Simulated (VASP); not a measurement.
# Si4HCl in VASP: single point with PBE+D3(BJ)

Aim: the single point of Si4HCl with PBE+D3(BJ).

Everything below comes from runs of VASP 6.6.1. Logs are shortened: lines on timing, memory, paths and dates and some standing lists are left out, and cuts for length are marked.

### Step 1. The cell of the first run

The cell holds a slab with vacuum, 48 atoms: a = 7.667 Å, b = 10.843 Å, c = 24.620 Å, α = 90.00°, β = 90.00°, γ = 90.00°.

### Step 2. Single point, PBE+D3(BJ)

INCAR

```
PREC = Accurate ; ENCUT = 520
EDIFF = 1E-6 ; ISMEAR = 0
SIGMA = 0.05 ; LREAL = Auto
LASPH = T ; NELM = 60
ALGO = Normal ; ISIF = 2
LWAVE = F ; LCHARG = T
LDIPOL = T ; IDIPOL = 3
DIPOL = 0.5 0.5 0.505 ; GGA = PE
IVDW = 12 ; LELF = T
LVHAR = T ; LVACPOTAV = T
NBANDS = 126 ; NCORE = 4
```

KPOINTS

```
Automatic mesh
0
Gamma
  2 2 1
```

POSCAR

```
Si4HCl
1.0
    7.6671877214      0.0000000000      0.0000000000
    0.0000000000     10.8430408608      0.0000000000
    0.0000000000      0.0000000000     24.6199680247
Si Cl H
32 8 8
Direct
    0.2500000000      0.5000000000      0.3937382107
    0.2500000000      0.0000000000      0.3937382107
    0.7500000000      0.5000000000      0.3937382107
    0.7500000000      0.0000000000      0.3937382107
    0.5000000000      0.6250000000      0.3937382107
    0.5000000000      0.1250000000      0.3937382107
    0.0000000000      0.6250000000      0.3937382107
    0.0000000000      0.1250000000      0.3937382107
    0.5000000000      0.7500000000      0.4715935892
    0.5000000000      0.2500000000      0.4715935892
    0.0000000000      0.7500000000      0.4715935892
    0.0000000000      0.2500000000      0.4715935892
    0.7500000000      0.8750000000      0.4715935892
    0.7500000000      0.3750000000      0.4715935892
    0.2500000000      0.8750000000      0.4715935892
    0.2500000000      0.3750000000      0.4715935892
    0.7500000000      0.0007252525      0.5486784458
    0.7500000000      0.5007252525      0.5486784458
    0.2500000000      0.0007252525      0.5486784458
    0.2500000000      0.5007252525      0.5486784458
    0.0000000000      0.1242747475      0.5486784458
    0.0000000000      0.6242747475      0.5486784458
    0.5000000000      0.1242747475      0.5486784458
    0.5000000000      0.6242747475      0.5486784458
    0.0000000000      0.2506579689      0.6260722512
    0.0000000000      0.7506579689      0.6260722512
    0.5000000000      0.2506579689      0.6260722512
    0.5000000000      0.7506579689      0.6260722512
    0.2500000000      0.3743420311      0.6260722512
    0.2500000000      0.8743420311      0.6260722512
    0.7500000000      0.3743420311      0.6260722512
    0.7500000000      0.8743420311      0.6260722512
    0.2500000000      0.4284613740      0.3165536473
    0.2500000000      0.9284613740      0.3165536473
    0.7500000000      0.4284613740      0.3165536473
    0.7500000000      0.9284613740      0.3165536473
    0.5000000000      0.6965386260      0.3165536473
    0.5000000000      0.1965386260      0.3165536473
    0.0000000000      0.6965386260      0.3165536473
    0.0000000000      0.1965386260      0.3165536473
    0.0000000000      0.1688847010      0.6754292597
    0.0000000000      0.6688847010      0.6754292597
    0.5000000000      0.1688847010      0.6754292597
    0.5000000000      0.6688847010      0.6754292597
    0.2500000000      0.4561152990      0.6754292597
    0.2500000000      0.9561152990      0.6754292597
    0.7500000000      0.4561152990      0.6754292597
    0.7500000000      0.9561152990      0.6754292597
```

Potentials or basis: VASP PAW PBE potentials, release 64 (Si, Cl, H).

On the command line:

```console
$ cat potpaw_PBE.64/Si/POTCAR potpaw_PBE.64/Cl/POTCAR potpaw_PBE.64/H/POTCAR > POTCAR
$ mpirun -np 4 vasp_std > vasp.out
```

OUTCAR:

```text
PREC = Accurate
   ENCUT = 520
   EDIFF = 1E-6
   ISMEAR = 0
   LREAL = Auto
   LASPH = T
   NELM = 60
   ISIF = 2
   GGA = PE
   IVDW = 12
 IVDW          = 12

 ion  position               nearest neighbor table
   1  0.250  0.500  0.394-  33 2.05  16 2.35   5 2.35   7 2.35
   2  0.250  0.000  0.394-  34 2.05  15 2.35   6 2.35   8 2.35
   3  0.750  0.500  0.394-  35 2.05  14 2.35   5 2.35   7 2.35
   4  0.750  0.000  0.394-  36 2.05  13 2.35   6 2.35   8 2.35
   5  0.500  0.625  0.394-  37 2.05   9 2.35   1 2.35   3 2.35
   6  0.500  0.125  0.394-  38 2.05  10 2.35   2 2.35   4 2.35
[... 24 lines left out ...]
  31  0.750  0.374  0.626-  47 1.50  27 2.34  25 2.34  18 2.35
  32  0.750  0.874  0.626-  48 1.50  28 2.34  26 2.34  17 2.35
  33  0.250  0.428  0.317-   1 2.05
  34  0.250  0.928  0.317-   2 2.05
  35  0.750  0.428  0.317-   3 2.05
  36  0.750  0.928  0.317-   4 2.05
  37  0.500  0.697  0.317-   5 2.05
  38  0.500  0.197  0.317-   6 2.05
[... 8 lines left out ...]
  47  0.750  0.456  0.675-  31 1.50
  48  0.750  0.956  0.675-  32 1.50

  LATTYP: Found a simple orthorhombic cell.
 ALAT       =     7.6671877214
 B/A-ratio  =     1.4142135624
 C/A-ratio  =     3.2110819403

  Lattice vectors:

 A1 = (   7.6671877214,   0.0000000000,   0.0000000000)
 A2 = (   0.0000000000,  10.8430408608,   0.0000000000)
 A3 = (   0.0000000000,   0.0000000000,  24.6199680247)

Analysis of symmetry for initial positions (statically):
=====================================================================
 Subroutine PRICEL returns following result:

  LATTYP: Found a simple orthorhombic cell.
 ALAT       =     3.8335938607
 B/A-ratio  =     1.4142135624
 C/A-ratio  =     6.4221638805

  Lattice vectors:

 A1 = (   3.8335938607,   0.0000000000,   0.0000000000)
 A2 = (   0.0000000000,   5.4215204304,   0.0000000000)
 A3 = (   0.0000000000,   0.0000000000,  24.6199680247)

   4 primitive cells build up your supercell.

 Routine SETGRP: Setting up the symmetry group for a
 simple orthorhombic supercell.

 Subroutine GETGRP returns: Found  4 space group operations
 (whereof  2 operations were pure point group operations)
 out of a pool of  8 trial point group operations.

The static configuration has the point symmetry C_1h.
 The point group associated with its full space group is C_2v.

Analysis of symmetry for dynamics (positions and initial velocities):
=====================================================================
 Subroutine PRICEL returns following result:

  LATTYP: Found a simple orthorhombic cell.
 ALAT       =     3.8335938607
 B/A-ratio  =     1.4142135624
 C/A-ratio  =     6.4221638805

  Lattice vectors:

 A1 = (   3.8335938607,   0.0000000000,   0.0000000000)
 A2 = (   0.0000000000,   5.4215204304,   0.0000000000)
 A3 = (   0.0000000000,   0.0000000000,  24.6199680247)

   4 primitive cells build up your supercell.

 Routine SETGRP: Setting up the symmetry group for a
 simple orthorhombic supercell.

 Subroutine GETGRP returns: Found  4 space group operations
 (whereof  2 operations were pure point group operations)
 out of a pool of  8 trial point group operations.

The dynamic configuration has the point symmetry C_1h.
 The point group associated with its full space group is C_2v.

 Subroutine INISYM returns: Found  4 space group operations
 (whereof  2 operations are pure point group operations),
 and found     4 'primitive' translations

----------------------------------------------------------------------------------------

                                     Primitive cell

  volume of cell :     511.6991

  direct lattice vectors                    reciprocal lattice vectors
     3.833593861  0.000000000  0.000000000     0.260851837  0.000000000  0.000000000
     0.000000000  5.421520430  0.000000000     0.000000000  0.184450103  0.000000000
     0.000000000  0.000000000 24.619968025     0.000000000  0.000000000  0.040617437

  length of vectors
     3.833593861  5.421520430 24.619968025     0.260851837  0.184450103  0.040617437

  position of ions in fractional coordinates (direct lattice)
     0.500000000  1.000000000  0.393738211
     0.000000000  0.250000000  0.393738211
     0.000000000  0.500000000  0.471593589
     0.500000000  0.750000000  0.471593589
     0.500000000  0.001450505  0.548678446
     0.000000000  0.248549495  0.548678446
     0.000000000  0.501315938  0.626072251
     0.500000000  0.748684062  0.626072251
     0.500000000  0.856922748  0.316553647
     0.000000000  0.393077252  0.316553647
     0.000000000  0.337769402  0.675429260
     0.500000000  0.912230598  0.675429260

  ion indices of the primitive-cell ions
   primitive index   ion index
                 1           1
                 2           5
                 3           9
                 4          16
                 5          20
                 6          22
                 7          25
                 8          29
                 9          33
                10          37
                11          42
                12          45

----------------------------------------------------------------------------------------

 KPOINTS: Automatic mesh

Automatic generation of k-mesh.
 Grid dimensions read from file:
 generate k-points for:    2    2    1

 Generating k-lattice:

  Cartesian coordinates                     Fractional coordinates (reciprocal lattice)
     0.065212959  0.000000000  0.000000000     0.500000000  0.000000000  0.000000000
     0.000000000  0.046112526  0.000000000     0.000000000  0.500000000  0.000000000
     0.000000000  0.000000000  0.040617437     0.000000000  0.000000000  1.000000000

  Length of vectors
     0.065212959  0.046112526  0.040617437

  Shift w.r.t. Gamma in fractional coordinates (k-lattice)
     0.000000000  0.000000000  0.000000000

 Subroutine IBZKPT returns following result:
 ===========================================

 Found      4 irreducible k-points:

 Following reciprocal coordinates:
            Coordinates               Weight
  0.000000  0.000000  0.000000      1.000000
  0.500000  0.000000  0.000000      1.000000
  0.000000  0.500000  0.000000      1.000000
  0.500000  0.500000  0.000000      1.000000
   k-points           NKPTS =      4   k-points in BZ     NKDIM =      4   number of bands    NBANDS=    126
   number of dos      NEDOS =    301   number of ions     NIONS =     48
   total plane-waves  NPLWV = 967680
   dimension x,y,z NGX =    60 NGY =   84 NGZ =  192
   dimension x,y,z NGXF=   120 NGYF=  168 NGZF=  384
   ions per type =              32   8   8
   NGX,Y,Z   is equivalent  to a cutoff of  13.01, 12.88, 12.96 a.u.
   NGXF,Y,Z  is equivalent  to a cutoff of  26.02, 25.76, 25.93 a.u.
 SYSTEM =  unknown system
   PREC   = accura    normal or accurate (medium, high low for compatibility)
   ISTART =      0    job   : 0-new  1-cont  2-samecut
   ICHARG =      2    charge: 1-file 2-atom 10-const
   ISPIN  =      1    spin polarized calculation?
   LNONCOLLINEAR =      F non collinear calculations
   LSORBIT =      F    spin-orbit coupling
   LASPH  =      T    aspherical Exc in radial PAW
   ENCUT  =  520.0 eV  38.22 Ry    6.18 a.u.  14.26 20.16 45.78*2*pi/ulx,y,z
   NELM   =     60;   NELMIN=  2; NELMDL= -5     # of ELM steps
   EDIFF  = 0.1E-05   stopping-criterion for ELM
   LREAL  =      T    real-space projection
   EDIFFG = 0.1E-04   stopping-criterion for IOM
   NSW    =      0    number of steps for IOM
   IBRION =     -1    ionic relax: 0-MD 1-quasi-New 2-CG
   NFREE  =      0    steps in history (QN), initial steepest desc. (CG)
   ISIF   =      2    stress and relaxation
   ISYM   =      2    0-nonsym 1-usesym 2-fastsym
   POTIM  = 0.5000    time-step for ionic-motion
   TEBEG  =    0.0;   TEEND  =   0.0 temperature during run
   PSTRESS=    0.0 pullay stress
   NELECT =     192.0000    total number of electrons
   NUPDOWN=      -1.0000    fix difference up-down
   EMIN   =  10.00;   EMAX   =-10.00  energy-range for DOS
   EFERMI =   0.00;   METHOD = LEGACY
   ISMEAR =     0;   SIGMA  =   0.05  broadening in eV -4-tet -1-fermi 0-gaus
   EFERMI_NEDOS =   21; number of points for ismear=-14 and -15
   IALGO  =     38    algorithm
   IMIX   =      4    mixing-type and parameters
     AMIX     =   0.40;   BMIX     =  1.00
     AMIX_MAG =   1.60;   BMIX_MAG =  1.00
  volume/ion in A,a.u.               =      42.64       287.76
  Fermi-wavevector in a.u.,A,eV,Ry     =   0.743847  1.405667  7.528220  0.553309
  Thomas-Fermi vector in A             =   1.839059
   LORBIT       =      0    0 simple, 1 ext, 2 COOP (PROOUT), +10 PAW based schemes
   GGA     = PE    functional components
   LHFCALC =     F    Hartree Fock is set to
   AEXX    =    0.0000 exact exchange contribution
   IVDW    =    12    specifies the selected vdW correction
   LEPSILON=     F    determine dielectric tensor
   LRPA    =     F    only Hartree local field effects (RPA)
 non-spin polarized calculation
 Gauss-broadening in eV      SIGMA  =   0.05
  energy-cutoff  :      520.00
  volume of cell :     2046.80
 maximum number of plane-waves:     55176
 NGX is ok and might be reduce to    60

 number of electron     192.0000002 magnetization

 dipolmoment           0.000000      0.000000     -0.529271 electrons x Angstroem

 Free energy of the ion-electron system (eV)
  ---------------------------------------------------
  ext. energy  EPLUGINS =         0.00000000
  ---------------------------------------------------
  free energy    TOTEN  =      -223.17440102 eV

  energy without entropy =     -223.17440102  energy(sigma->0) =     -223.17440102

 E-fermi :  -0.6726     XC(G=0):  -4.3434

 val. band max:       -0.9064163959   @ k =   0.0000   0.0000   0.0000
 cond. band min:       0.0918330922   @ k =   0.0000   0.0000   0.0000
 fundamental gap:      0.9982494881
 Fermi energy:        -0.6726260417

 k-point     1 :       0.0000    0.0000    0.0000
  band No.  band energies     occupation
      1     -16.9739      2.00000
      2     -16.5964      2.00000
      3     -16.5704      2.00000
      4     -16.4524      2.00000
      5     -16.4523      2.00000
      6     -16.4434      2.00000
[... 100 lines left out ...]
    107       1.2691      0.00000
    108       1.2691      0.00000
[... 331 lines left out ...]
    107       1.5570      0.00000
    108       1.5570      0.00000
 [bands above 108 left out]

------------------------ aborting loop because EDIFF is reached ----------------------------------------

 Edisp (eV)   -9.76119

 E8    (eV) :    -4.0139

  FORCE on cell =-STRESS in cart. coord.  units (eV):
  Direction    XX          YY          ZZ          XY          YZ          ZX
  --------------------------------------------------------------------------------------
  -------------------------------------------------------------------------------------
  Total      12.03517    14.56833    -4.69802     0.00000     0.00000     0.00000
  in kB       9.42081    11.40370    -3.67749     0.00000     0.00000     0.00000
  external pressure =        5.72 kB  Pullay stress =        0.00 kB

 VOLUME and BASIS-vectors are now :
 -----------------------------------------------------------------------------
  energy-cutoff  :      520.00
  volume of cell :     2046.80
      direct lattice vectors                 reciprocal lattice vectors
     7.667187721  0.000000000  0.000000000     0.130425918  0.000000000  0.000000000
     0.000000000 10.843040861  0.000000000     0.000000000  0.092225051  0.000000000
     0.000000000  0.000000000 24.619968025     0.000000000  0.000000000  0.040617437

 POSITION                                       TOTAL-FORCE (eV/Angst)
 -----------------------------------------------------------------------------------
      1.91680      5.42152      9.69382         0.000000      0.552088      0.152691
      1.91680      0.00000      9.69382        -0.000000      0.552088      0.152691
      5.75039      5.42152      9.69382        -0.000000      0.552088      0.152691
      5.75039      0.00000      9.69382         0.000000      0.552088      0.152691
      3.83359      6.77690      9.69382        -0.000000     -0.552088      0.152691
      3.83359      1.35538      9.69382         0.000000     -0.552088      0.152691
[... 40 lines left out ...]
      5.75039      4.94568     16.62905        -0.000000     -0.012469     -0.018132
      5.75039     10.36720     16.62905         0.000000     -0.012469     -0.018132
 -----------------------------------------------------------------------------------
    total drift:                                0.000000      0.000000     -0.013659

  FREE ENERGIE OF THE ION-ELECTRON SYSTEM (eV)
  ---------------------------------------------------
  free  energy   TOTEN  =      -232.9355900001 eV

  energy  without entropy=     -232.9355900001  energy(sigma->0) =     -232.93559000

 vacuum level on the upper side and lower side of the slab         3.594         4.745
```

It took 24 min on 4 MPI ranks of Oxide Virtual Turin-like, shared host; peak memory 0.66 GiB.

Results:

| Quantity | Value |
| --- | --- |
| Free energy | -232.9356 eV |
| Largest force | 0.573 eV/Å |
| Band gap on the k mesh | 1.00 eV |
| Dispersion energy per atom | -0.203 eV |

Forces on the atoms (eV/Å):
```
Si   0.000  0.552  0.153
Si   0.000  0.552  0.153
Si   0.000  0.552  0.153
Si   0.000  0.552  0.153
Si   0.000 -0.552  0.153
Si   0.000 -0.552  0.153
Si   0.000 -0.552  0.153
Si   0.000 -0.552  0.153
Si   0.000  0.256 -0.190
Si   0.000  0.256 -0.190
Si   0.000  0.256 -0.190
Si   0.000  0.256 -0.190
Si   0.000 -0.256 -0.190
Si   0.000 -0.256 -0.190
Si   0.000 -0.256 -0.190
Si   0.000 -0.256 -0.190
Si   0.000  0.000  0.002
Si   0.000  0.000  0.002
Si   0.000  0.000  0.002
Si   0.000  0.000  0.002
Si   0.000  0.000  0.002
Si   0.000  0.000  0.002
Si   0.000  0.000  0.002
Si   0.000  0.000  0.002
Si   0.000 -0.015  0.006
Si   0.000 -0.015  0.006
Si   0.000 -0.015  0.006
Si   0.000 -0.015  0.006
Si   0.000  0.015  0.006
Si   0.000  0.015  0.006
Si   0.000  0.015  0.006
Si   0.000  0.015  0.006
Cl   0.000  0.018  0.047
Cl   0.000  0.018  0.047
Cl   0.000  0.018  0.047
Cl   0.000  0.018  0.047
Cl   0.000 -0.018  0.047
Cl   0.000 -0.018  0.047
Cl   0.000 -0.018  0.047
Cl   0.000 -0.018  0.047
H    0.000  0.012 -0.018
H    0.000  0.012 -0.018
H    0.000  0.012 -0.018
H    0.000  0.012 -0.018
H    0.000 -0.012 -0.018
H    0.000 -0.012 -0.018
H    0.000 -0.012 -0.018
H    0.000 -0.012 -0.018
```
